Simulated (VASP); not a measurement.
Here is a VASP 6.6.1 calculation.

INCAR

```
SYSTEM = FeO
  PREC = Accurate
  ENCUT = 1340
  EDIFF = 1E-6
  ISMEAR = -1
  SIGMA = 0.05
  LREAL = .FALSE.
  LASPH = .TRUE.
  NELM = 200
  ALGO = Normal
  ISIF = 2
  LWAVE = .FALSE.
  LCHARG = .TRUE.
  ISPIN = 2
  MAGMOM = 3 0
  LORBIT = 11
  LMAXMIX = 4
  GGA = PE
  LELF = .TRUE.
  LVHAR = .TRUE.
  NBANDS = 22
  GGA_COMPAT = .FALSE.
```

The input KPOINTS:

```
Automatic mesh
0
G
  10 10 10
  0 0 0
```

File POSCAR:

```
FeO
1.0
    0.0000000000      2.3818830800      2.3818830800
    2.3818830800      0.0000000000      2.3818830800
    2.3818830800      2.3818830800      0.0000000000
Fe O
1 1
Direct
    0.0000000000      0.0000000000      0.0000000000
    0.2500000000      0.2500000000      0.2500000000
```

Potentials or basis: VASP PAW PBE potentials, release 64 (Fe_sv, O_h).

Launch:

```sh
$ cat potpaw_PBE.64/Fe_sv/POTCAR potpaw_PBE.64/O_h/POTCAR > POTCAR
$ mpirun -np 1 vasp_std > vasp.out
```

(1) Predict the pressure.

(2) Estimate the site moments.

(3) What does it give for the band gap on the k mesh?

Answers

(1) -12.3 GPa.

(2) Fe +3.47; O +0.22 μB.

(3) zero (filled and empty bands overlap).

Caveat: the cell stands under tension; a cell with one magnetic atom can't hold antiferromagnetic order, which such compounds often take; semilocal functionals often make such compounds metallic where correlation or magnetic order opens a gap, which also shifts bond lengths.

The PBE single point behind this (2 atoms in its input) took 3 min of wall time on one MPI rank of Intel Xeon Platinum 8488C (Sapphire Rapids). The host was shared with other jobs.
